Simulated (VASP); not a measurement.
A run of VASP 6.6.1 is set up as follows.

The input INCAR:

```
SYSTEM = WF2
ALGO     = Normal         ! electronic algorithm
EDIFF    = 1E-6           ! SCF threshold, eV
EDIFFG   = -0.01          ! ionic threshold
ENCUT    = 600            ! plane-wave cutoff, eV
GGA      = PE             ! functional
IBRION   = 2              ! ionic algorithm
ISIF     = 3              ! what is computed and relaxed
ISMEAR   = 0              ! smearing method
ISPIN    = 2              ! spin polarisation
LASPH    = .TRUE.         ! aspherical terms in the spheres
LCHARG   = .FALSE.        ! write CHGCAR
LDAU     = .TRUE.         ! DFT+U
LDAUJ    = 0 0          
LDAUL    = 2 -1           ! shell
LDAUPRINT= 1            
LDAUTYPE = 2            
LDAUU    = 6.2 0          ! U, eV
LMAXMIX  = 4              ! l up to which the mixer works
LORBIT   = 11             ! projections on sites
LREAL    = .FALSE.        ! projectors in reciprocal space
LWAVE    = .FALSE.        ! write WAVECAR
MAGMOM   = 2.5 0 0        ! initial moments
NELM     = 150            ! most SCF steps
NSW      = 80             ! ionic steps
PREC     = Accurate       ! precision mode
SIGMA    = 0.02           ! smearing width, eV
```

The input KPOINTS:

```
k-points
0
G
  10 10 10
  0 0 0
```

Contents of POSCAR:

```
WF2
1.0
    0.0000000000      2.6797043382      2.6797043382
    2.6797043382      0.0000000000      2.6797043382
    2.6797043382      2.6797043382      0.0000000000
W F
1 2
Direct
    0.0000000000      0.0000000000      0.0000000000
    0.2500000000      0.2500000000      0.2500000000
    0.7500000000      0.7500000000      0.7500000000
```

Potentials or basis: VASP PAW PBE potentials, release 64 (W_sv, F).

The run is started by

```console
$ cat potpaw_PBE.64/W_sv/POTCAR potpaw_PBE.64/F/POTCAR > POTCAR
$ mpirun -np 1 vasp_std > vasp.out
```

Q: Estimate the space group after relaxing (to 0.1 Å).

A: Fm-3m (No. 225).

Q: Predict the net moment.

A: 3.95 μB per cell.

Q: What does it give for the relaxed volume?

A: 14.82 Å³/atom.

Q: Predict the site moments.

A: W +3.27; F -0.00 μB.

Eigenvalues of the final occupation matrices:
| site | spin | trace | eigenvalues |
| --- | --- | --- | --- |
| site 1 d | 1 | 3.31 | 0.55 0.55 0.55 0.83 0.83 |
| site 1 d | 2 | 0.11 | 0.01 0.01 0.03 0.03 0.03 |

Caveat: the volume moved by over 15 % at a fixed basis, so the end points are rough; spin-orbit coupling is left out, which moves the levels of the heavy elements.

The PBE+U cell relaxation behind this (3 atoms in its input) took 3 min of wall time on one MPI rank of Intel Xeon Platinum 8259CL (Skylake/Cascade Lake). The host was shared with other jobs.
